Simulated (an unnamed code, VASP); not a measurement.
One calculation of GaSb2, two programs

```
CELL_PARAMETERS angstrom
6.51831 0.00000 0.00000
0.00000 6.51831 0.00000
0.00000 0.00000 4.17359
ATOMIC_POSITIONS crystal
Ga 0.00000 0.00000 0.00000
Ga 0.50000 0.50000 0.50000
Sb 0.30287 0.30287 0.00000
Sb 0.19713 0.80287 0.50000
Sb 0.69713 0.69713 0.00000
Sb 0.80287 0.19713 0.50000
```

Alike in both runs: functional PBE; k mesh 6 × 6 × 10; occupations gaussian, width 0.1 eV; no spin polarisation.

The unnamed code relaxed the structure, and its values are those at the end. VASP's run is a single point on that final structure, the one shown.

|  | VASP | unnamed code |
| --- | --- | --- |
| version | VASP 6.6.1 | unnamed code |
| potentials or method | VASP PAW PBE potentials, release 64 (Ga_d, Sb) | scalar-relativistic, plane waves, PAW |
| plane-wave cutoff (eV) | 520 | 420 |
| valence electrons in the cell | 46 | 86 |

```csv
,VASP,unnamed code,unnamed code less VASP
gap on the k mesh at the Fermi level (eV),none,none,-
pressure (GPa),0.0,0.0,+0.01
```

A gap of «none» marks a metal or a gap that the smearing closes. VASP's potentials hold 46 valence electrons a cell and the unnamed code's 86, so a difference there can come from the potentials and not from the codes.

Neither program's run includes spin-orbit coupling.

Time and hardware:

- unnamed code: 88 s of wall time on 1 thread of an Intel Xeon 6975P-C (Granite Rapids), started by `dft run input.yaml --threads 1 --pin off --max-ram 2560MiB --backend cpu --events-out ev --progress --plain --runs-dir out`.

Each time is that of a single run on a shared host, so it is rough. The unnamed code's time covers its whole relaxation, of 5 steps. The unnamed code was a development build.
